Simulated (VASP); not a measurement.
# Be3Se2O (P-4m2) in VASP: notebook

The runs below take Be3Se2O through relaxation of cell and atoms, single point, with PBE.

Program: VASP 6.6.1. These are calculated values, not measurements. Logs are shortened: lines on timing, memory, paths and dates and some standing lists are left out, and cuts for length are marked.

**1. The cell of the first run**

Symmetry: P-4m2, No. 115, tetragonal system. The conventional cell has a = 4.117 Å, b = 4.117 Å, c = 5.863 Å, α = 90.00°, β = 90.00°, γ = 90.00°. Within 3.4 Å of Be (site symmetry -4m2) lie 4 Se at 2.59 Å and 6 Be at 2.91 to 2.93 Å. Within 3.4 Å of Be (site symmetry -4m2) lie 4 Se at 2.59 Å and 4 Be at 2.91 Å and 2 O at 2.93 Å. Within 3.3 Å of Be (site symmetry -4m2) lie 4 Se at 2.47 Å and 4 O at 2.91 Å and 2 Be at 2.93 Å. Within 3.3 Å of Se (site symmetry 2mm) lie 6 Be at 2.47 to 2.59 Å and 2 O at 2.47 Å. Within 3.3 Å of O (site symmetry -4m2) lie 4 Se at 2.47 Å and 6 Be at 2.91 to 2.93 Å.

The cell was generated, and may not be a known phase.

**2. Relaxation of cell and atoms, PBE**

Input file INCAR:

```
PREC = Accurate
ENCUT = 600
EDIFF = 1E-7
ISMEAR = 0
SIGMA = 0.15
LREAL = F
LASPH = T
NELM = 120
ALGO = Normal
ISIF = 3
LWAVE = F
LCHARG = F
GGA = PE
IBRION = 2
NSW = 36
EDIFFG = -0.08
GGA_COMPAT = F
NELMIN = 4
```

Input file KPOINTS:

```
regular mesh
0
Gamma
  3 3 2
```

Input file POSCAR:

```
Be3Se2O
1.0
    4.1173469000      0.0000000000      0.0000000000
    0.0000000000      4.1173469000      0.0000000000
    0.0000000000      0.0000000000      5.8634084600
Be Se O
3 2 1
Direct
    0.5000000000      0.5000000000      0.0000000000
    0.0000000000      0.0000000000      0.0000000000
    0.5000000000      0.5000000000      0.5000000000
    0.0000000000      0.5000000000      0.2679100000
    0.5000000000      0.0000000000      0.7320900000
    0.0000000000      0.0000000000      0.5000000000
```

Potentials or basis: VASP PAW PBE potentials, release 64 (Be, Se, O).

Started as:

```sh
> cat potpaw_PBE.64/Be/POTCAR potpaw_PBE.64/Se/POTCAR potpaw_PBE.64/O/POTCAR > POTCAR
> mpirun -np 1 vasp_std > vasp.out
```

OUTCAR:

```text
PREC = Accurate
   ENCUT = 600
   EDIFF = 1E-7
   ISMEAR = 0
   LREAL = F
   LASPH = T
   NELM = 120
   ISIF = 3
   GGA = PE
   IBRION = 2
   NSW = 36
   EDIFFG = -0.08
   NELMIN = 4

 ion  position               nearest neighbor table
   1  0.500  0.500  0.000-   4 2.59   5 2.59   5 2.59   4 2.59
   2  0.000  0.000  0.000-   4 2.59   5 2.59   4 2.59   5 2.59
   3  0.500  0.500  0.500-   4 2.47   5 2.47   5 2.47   4 2.47
   4  0.000  0.500  0.268-   3 2.47   3 2.47   1 2.59   2 2.59   1 2.59   2 2.59
   5  0.500  0.000  0.732-   3 2.47   3 2.47   1 2.59   1 2.59   2 2.59   2 2.59
   6  0.000  0.000  0.500-

  LATTYP: Found a simple tetragonal cell.
 ALAT       =     4.1173469000
 C/A-ratio  =     1.4240744349

  Lattice vectors:

 A1 = (   4.1173469000,   0.0000000000,   0.0000000000)
 A2 = (   0.0000000000,   4.1173469000,   0.0000000000)
 A3 = (   0.0000000000,   0.0000000000,   5.8634084600)

Analysis of symmetry for initial positions (statically):
=====================================================================
 Subroutine PRICEL returns:
 Original cell was already a primitive cell.

 Routine SETGRP: Setting up the symmetry group for a
 simple tetragonal supercell.

 Subroutine GETGRP returns: Found  8 space group operations
 (whereof  8 operations were pure point group operations)
 out of a pool of 16 trial point group operations.

The static configuration has the point symmetry D_2d.

Analysis of symmetry for dynamics (positions and initial velocities):
=====================================================================
 Subroutine PRICEL returns:
 Original cell was already a primitive cell.

 Routine SETGRP: Setting up the symmetry group for a
 simple tetragonal supercell.

 Subroutine GETGRP returns: Found  8 space group operations
 (whereof  8 operations were pure point group operations)
 out of a pool of 16 trial point group operations.

The dynamic configuration has the point symmetry D_2d.

 Subroutine INISYM returns: Found  8 space group operations
 (whereof  8 operations are pure point group operations),
 and found     1 'primitive' translations

----------------------------------------------------------------------------------------

                                     Primitive cell

  volume of cell :      99.3997

  direct lattice vectors                    reciprocal lattice vectors
     4.117346900  0.000000000  0.000000000     0.242874847  0.000000000  0.000000000
     0.000000000  4.117346900  0.000000000     0.000000000  0.242874847  0.000000000
     0.000000000  0.000000000  5.863408460     0.000000000  0.000000000  0.170549264

  length of vectors
     4.117346900  4.117346900  5.863408460     0.242874847  0.242874847  0.170549264

  position of ions in fractional coordinates (direct lattice)
     0.500000000  0.500000000  0.000000000
     0.000000000  0.000000000  0.000000000
     0.500000000  0.500000000  0.500000000
     0.000000000  0.500000000  0.267910000
     0.500000000  0.000000000  0.732090000
     0.000000000  0.000000000  0.500000000

  ion indices of the primitive-cell ions
   primitive index   ion index
                 1           1
                 2           2
                 3           3
                 4           4
                 5           5
                 6           6

----------------------------------------------------------------------------------------

 KPOINTS: regular mesh

Automatic generation of k-mesh.
 Grid dimensions read from file:
 generate k-points for:    3    3    2

 Generating k-lattice:

  Cartesian coordinates                     Fractional coordinates (reciprocal lattice)
     0.080958282  0.000000000  0.000000000     0.333333333  0.000000000  0.000000000
     0.000000000  0.080958282  0.000000000     0.000000000  0.333333333  0.000000000
     0.000000000  0.000000000  0.085274632     0.000000000  0.000000000  0.500000000

  Length of vectors
     0.080958282  0.080958282  0.085274632

  Shift w.r.t. Gamma in fractional coordinates (k-lattice)
     0.000000000  0.000000000  0.000000000

 Subroutine IBZKPT returns following result:
 ===========================================

 Found      6 irreducible k-points:

 Following reciprocal coordinates:
            Coordinates               Weight
  0.000000  0.000000  0.000000      1.000000
  0.333333  0.000000  0.000000      4.000000
  0.333333  0.333333  0.000000      4.000000
  0.000000  0.000000  0.500000      1.000000
  0.333333  0.000000  0.500000      4.000000
  0.333333  0.333333  0.500000      4.000000
   k-points           NKPTS =      6   k-points in BZ     NKDIM =      6   number of bands    NBANDS=     16
   number of dos      NEDOS =    301   number of ions     NIONS =      6
   total plane-waves  NPLWV =  62208
   dimension x,y,z NGX =    36 NGY =   36 NGZ =   48
   dimension x,y,z NGXF=    72 NGYF=   72 NGZF=   96
   ions per type =               3   2   1
   NGX,Y,Z   is equivalent  to a cutoff of  14.54, 14.54, 13.61 a.u.
   NGXF,Y,Z  is equivalent  to a cutoff of  29.07, 29.07, 27.22 a.u.
 SYSTEM =  unknown system
   PREC   = accura    normal or accurate (medium, high low for compatibility)
   ISTART =      0    job   : 0-new  1-cont  2-samecut
   ICHARG =      2    charge: 1-file 2-atom 10-const
   ISPIN  =      1    spin polarized calculation?
   LNONCOLLINEAR =      F non collinear calculations
   LSORBIT =      F    spin-orbit coupling
   LASPH  =      T    aspherical Exc in radial PAW
   ENCUT  =  600.0 eV  44.10 Ry    6.64 a.u.   8.22  8.22 11.71*2*pi/ulx,y,z
   NELM   =    120;   NELMIN=  4; NELMDL= -5     # of ELM steps
   EDIFF  = 0.1E-06   stopping-criterion for ELM
   LREAL  =      F    real-space projection
   EDIFFG = -.8E-01   stopping-criterion for IOM
   NSW    =     36    number of steps for IOM
   IBRION =      2    ionic relax: 0-MD 1-quasi-New 2-CG
   NFREE  =      1    steps in history (QN), initial steepest desc. (CG)
   ISIF   =      3    stress and relaxation
   ISYM   =      2    0-nonsym 1-usesym 2-fastsym
   POTIM  = 0.5000    time-step for ionic-motion
   TEBEG  =    0.0;   TEEND  =   0.0 temperature during run
   PSTRESS=    0.0 pullay stress
   NELECT =      24.0000    total number of electrons
   NUPDOWN=      -1.0000    fix difference up-down
   EMIN   =  10.00;   EMAX   =-10.00  energy-range for DOS
   EFERMI =   0.00;   METHOD = LEGACY
   ISMEAR =     0;   SIGMA  =   0.15  broadening in eV -4-tet -1-fermi 0-gaus
   EFERMI_NEDOS =   21; number of points for ismear=-14 and -15
   IALGO  =     38    algorithm
   IMIX   =      4    mixing-type and parameters
     AMIX     =   0.40;   BMIX     =  1.00
     AMIX_MAG =   1.60;   BMIX_MAG =  1.00
  volume/ion in A,a.u.               =      16.57       111.80
  Fermi-wavevector in a.u.,A,eV,Ry     =   1.019413  1.926411 14.139217  1.039203
  Thomas-Fermi vector in A             =   2.152926
   LORBIT       =      0    0 simple, 1 ext, 2 COOP (PROOUT), +10 PAW based schemes
   GGA     = PE    functional components
   LHFCALC =     F    Hartree Fock is set to
   AEXX    =    0.0000 exact exchange contribution
   IVDW    =     0    specifies the selected vdW correction
   LEPSILON=     F    determine dielectric tensor
   LRPA    =     F    only Hartree local field effects (RPA)
 conjugate gradient relaxation of ions
 non-spin polarized calculation
 Gauss-broadening in eV      SIGMA  =   0.15
  energy-cutoff  :      600.00
  volume of cell :       99.40
 maximum number of plane-waves:      3315
 NGX is ok and might be reduce to    36

--------------------------------------- Ionic step        1  -------------------------------------------

 number of electron      23.9999998 magnetization

 Free energy of the ion-electron system (eV)
  ---------------------------------------------------
  ext. energy  EPLUGINS =         0.00000000
  ---------------------------------------------------
  free energy    TOTEN  =       -20.34519753 eV

  energy without entropy =      -20.29605667  energy(sigma->0) =      -20.32062710

 E-fermi :   3.5600     XC(G=0):  -9.2435

 val. band max:        3.5416179287   @ k =   0.0000   0.0000   0.0000
 cond. band min:       3.6176049099   @ k =   0.0000   0.0000   0.5000
 fundamental gap:      0.0759869812
 Fermi energy:         3.5599550745

 k-point     1 :       0.0000    0.0000    0.0000
  band No.  band energies     occupation
      1     -13.3233      2.00000
      2      -9.9248      2.00000
      3      -9.7573      2.00000
      4      -2.1117      2.00000
      5      -1.2570      2.00000
      6      -1.2570      2.00000
[... 8 lines left out ...]
     15       5.5494      0.00000
     16       6.4256      0.00000
[... 206 lines left out ...]
  FREE ENERGIE OF THE ION-ELECTRON SYSTEM (eV)
  ---------------------------------------------------
  free  energy   TOTEN  =       -21.3467204901 eV

  energy  without entropy=      -21.3224138785  energy(sigma->0) =      -21.33456718

 E-fermi :   4.6833     XC(G=0):  -9.9971

 val. band max:        4.6742480309   @ k =   0.3333   0.3333   0.5000
 cond. band min:       4.6953317420   @ k =   0.3333   0.0000   0.0000
 fundamental gap:      0.0210837111
 Fermi energy:         4.6833264017

 k-point     1 :       0.0000    0.0000    0.0000
  band No.  band energies     occupation
      1     -12.8125      2.00000
      2      -9.0766      2.00000
      3      -8.2574      2.00000
      4      -1.5815      2.00000
      5      -1.5815      2.00000
      6       0.8444      2.00000
[... 8 lines left out ...]
     15       7.8855      0.00000
     16       9.4254      0.00000
[... 78 lines left out ...]
  band No.  band energies     occupation
      1     -12.4337      2.00000
      2      -8.9962      2.00000
      3      -8.6461      2.00000
      4      -2.0210      2.00000
      5      -1.8194      2.00000
      6      -1.6145      2.00000
[... 8 lines left out ...]
     15       8.6547      0.00000
     16       9.3839      0.00000

[... ionic steps 4 to 17 ...]

--------------------------------------- Ionic step       18  -------------------------------------------

 number of electron      23.9999996 magnetization

------------------------ aborting loop because EDIFF is reached ----------------------------------------

  FORCE on cell =-STRESS in cart. coord.  units (eV):
  Direction    XX          YY          ZZ          XY          YZ          ZX
  --------------------------------------------------------------------------------------
  -------------------------------------------------------------------------------------
  Total       -0.6382842     -0.6382842     -0.3297265      0.0000000     -0.0000000      0.0000000
  in kB      -12.5301265    -12.5301265     -6.4728458      0.0000000     -0.0000000      0.0000000
  external PRESSURE =     -10.5110329 kB  Pullay stress =       0.0000000 kB
[... 65 lines left out ...]
  energy  without entropy=      -22.3155563776  energy(sigma->0) =      -22.34458838

--------------------------------------- Ionic step       20  -------------------------------------------

 number of electron      23.9999997 magnetization

 Free energy of the ion-electron system (eV)
  ---------------------------------------------------
  ext. energy  EPLUGINS =         0.00000000
  ---------------------------------------------------
  free energy    TOTEN  =       -22.37654409 eV

  energy without entropy =      -22.31147415  energy(sigma->0) =      -22.34400912

 E-fermi :   4.9869     XC(G=0): -10.0894

 val. band max:        4.9359317875   @ k =   0.3333   0.0000   0.5000
 cond. band min:       5.0135531916   @ k =   0.3333   0.3333   0.5000
 fundamental gap:      0.0776214041
 Fermi energy:         4.9868681506

 k-point     1 :       0.0000    0.0000    0.0000
  band No.  band energies     occupation
      1     -12.6218      2.00000
      2      -8.9097      2.00000
      3      -8.1229      2.00000
      4      -1.4579      2.00000
      5      -1.4579      2.00000
      6       1.0133      2.00000
[... 8 lines left out ...]
     15       8.2064      0.00000
     16       9.5435      0.00000
[... 126 lines left out ...]
  FREE ENERGIE OF THE ION-ELECTRON SYSTEM (eV)
  ---------------------------------------------------
  free  energy   TOTEN  =       -22.3765440882 eV

  energy  without entropy=      -22.3114741495  energy(sigma->0) =      -22.34400912

 reached required accuracy - stopping structural energy minimisation
```

Wall time 4 min (1 thread of Intel Xeon (Emerald Rapids), shared host); peak memory 0.26 GiB.

Results:

| Property | Result |
| --- | --- |
| Free energy | -22.3765 eV |
| Relaxed volume | 13.44 Å³/atom |
| Relaxed cell | a = 4.398 Å, b = 4.398 Å, c = 4.168 Å, α = 90.00°, β = 90.00°, γ = 90.00° |
| Space group after relaxing (to 0.1 Å) | P-4m2 (No. 115) |
| Energy gained by relaxing | 338.6 meV/atom |
| Ionic steps | 20 |
| Pressure after relaxing | -0.1 GPa |
| Largest force after relaxing | 0.022 eV/Å |
| Band gap on the k mesh | zero (bands 12 and 13 overlap by 0.90 eV) |

Forces in eV/Å, atoms in the order of the input:
```
Be   0.000  0.000  0.000
Be   0.000  0.000  0.000
Be   0.000  0.000  0.000
Se   0.000  0.000 -0.022
Se   0.000  0.000  0.022
O    0.000  0.000  0.000
```

Step by step:
| step | energy change (eV) | largest force (eV/Å) | pressure (GPa) | volume (Å³) |
| --- | --- | --- | --- | --- |
| 1 | 0.0000 | 1.7460 | -9.68 | 99.40 |
| 2 | -0.8788 | 1.7284 | -2.48 | 85.68 |
| 3 | -1.0015 | 1.4900 | 3.63 | 79.57 |
| 4 | -1.2260 | 0.4763 | 3.27 | 80.17 |
| 5 | -1.2589 | 0.1229 | 3.41 | 80.50 |
| 6 | -1.2976 | 0.0122 | -0.94 | 84.66 |
| 7 | -1.2986 | 0.0053 | -0.39 | 84.06 |
| 8 | -1.3166 | 0.0236 | -0.55 | 84.23 |
| 9 | -1.4039 | 0.0553 | -1.08 | 84.63 |
| 10 | -1.6487 | 0.0638 | -2.40 | 85.07 |
| 11 | -1.9881 | 0.0409 | -3.44 | 84.30 |
| 12 | -1.9825 | 0.0126 | -3.66 | 84.48 |
| 13 | -1.9922 | 0.0239 | -3.33 | 84.10 |
| 14 | -2.0057 | 0.0589 | -2.48 | 83.25 |
| 15 | -1.9929 | 0.1179 | -0.49 | 81.47 |
| 16 | -2.0081 | 0.0767 | -2.04 | 82.84 |
| 17 | -2.0135 | 0.0623 | -1.81 | 82.53 |
| 18 | -2.0257 | 0.0188 | -1.05 | 81.61 |
| 19 | -2.0284 | 0.0415 | 0.74 | 79.76 |
| 20 | -2.0313 | 0.0217 | -0.15 | 80.62 |

Final structure:
```xyz
6
Lattice="4.3978 0.0000 0.0000 0.0000 4.3978 0.0000 0.0000 0.0000 4.1683" Properties=species:S:1:pos:R:3 pbc="T T T"
Be    2.1989    2.1989    0.0000
Be    0.0000    0.0000    0.0000
Be    2.1989    2.1989    2.0841
Se    0.0000    2.1989    0.9186
Se    2.1989    0.0000    3.2497
O     0.0000    0.0000    2.0841
```

Levels at points of the mesh, in eV from the Fermi level:
```csv
k point,band 9,band 10,band 11,band 12,band 13,band 14,band 15,band 16
"(0.00, 0.00, 0.00)",-3.29,-1.80,-1.76,-0.60,-0.21,-0.21,3.22,4.56
"(0.00, 0.00, 0.50)",-4.34,-3.54,-0.47,-0.47,-0.37,0.72,2.74,2.74
```

Caveat: the k points lie up to 0.75 Å⁻¹ apart in the final cell, too coarse for converged energies and pressures of a metal; the volume moved by over 15 % at a fixed basis, so the end points are rough.

**3. Single point, PBE**

This run uses another cell than the first one, of 15.14 Å³/atom.

Input file INCAR:

```
ALGO = Normal ; EDIFF = 1E-6
ENCUT = 600 ; GGA = PE
GGA_COMPAT = F ; ISIF = 2
ISMEAR = 0 ; LASPH = T
LCHARG = F ; LREAL = F
LWAVE = F ; NBANDS = 21
NELM = 120 ; PREC = Accurate
SIGMA = 0.15
```

Input file KPOINTS:

```
k-points
0
Gamma
  4 4 2
```

Input file POSCAR:

```
Be3Se2O
1.0
    3.0316451324      0.0000000000      0.0000000000
    0.0000000000      3.0316451324      0.0000000000
    0.0000000000      0.0000000000      9.8820040900
Be Se O
3 2 1
Direct
    0.5000000000      0.0000000000      0.4256359167
    0.0000000000      0.5000000000      0.5743640833
    0.0000000000      0.0000000000      0.0000000000
    0.5000000000      0.0000000000      0.6558892869
    0.0000000000      0.5000000000      0.3441107131
    0.5000000000      0.5000000000      0.0000000000
```

Potentials or basis: VASP PAW PBE potentials, release 64 (Be, Se, O).

Started as:

```sh
> cat potpaw_PBE.64/Be/POTCAR potpaw_PBE.64/Se/POTCAR potpaw_PBE.64/O/POTCAR > POTCAR
> mpirun -np 1 vasp_std > vasp.out
```

Run time: 25 s. Hardware: 1 thread of Intel Xeon (Emerald Rapids), shared host; peak memory 0.21 GiB.

The run converged. Its results:

```yaml
Free_energy: -24.5885 eV
Pressure: 0.3 GPa
Largest_force: 0.036 eV/Å
Band_gap_on_the_k_mesh: zero (bands 12 and 13 overlap by 0.70 eV)
```

Forces on the atoms (eV/Å):
```
Be   0.000  0.000 -0.010
Be   0.000  0.000  0.010
Be   0.000  0.000  0.000
Se   0.000  0.000 -0.036
Se   0.000  0.000  0.036
O    0.000  0.000  0.000
```

Stress tensor (GPa, compression positive):
```
0.25 0.00 0.00
0.00 0.25 0.00
0.00 0.00 0.51
```

Levels at points of the mesh, in eV from the Fermi level:
```
           k point  band 8  band 9  band 10  band 11  band 12  band 13  band 14  band 15  band 16  band 17
(0.00, 0.00, 0.00)   -2.69   -2.69    -2.63    -1.30    -1.30    -0.23     2.96     3.04     3.94     4.16
(0.50, 0.00, 0.00)   -4.83   -2.34    -2.02     0.03     0.04     1.34     2.50     3.77     4.22     4.26
(0.50, 0.50, 0.00)   -5.04   -5.04    -3.59    -3.59    -1.85    -0.64    -0.64     1.28     1.84     2.73
(0.00, 0.00, 0.50)   -2.81   -2.71    -2.71    -1.30    -1.30     0.42     2.30     2.99     3.53     4.17
(0.50, 0.00, 0.50)   -4.96   -2.25    -2.02     0.03     0.04     2.09     2.09     2.62     4.26     4.27
(0.50, 0.50, 0.50)   -5.04   -5.04    -3.58    -3.58    -1.87    -0.66    -0.66     1.57     1.91     2.05
```

Caveat: the k points lie up to 0.52 Å⁻¹ apart, too coarse for converged energies and pressures of a metal; semilocal functionals underestimate gaps, and a narrow one can read as zero.

The gap in the log of VASP goes by the Fermi energy; the results here count the filled bands.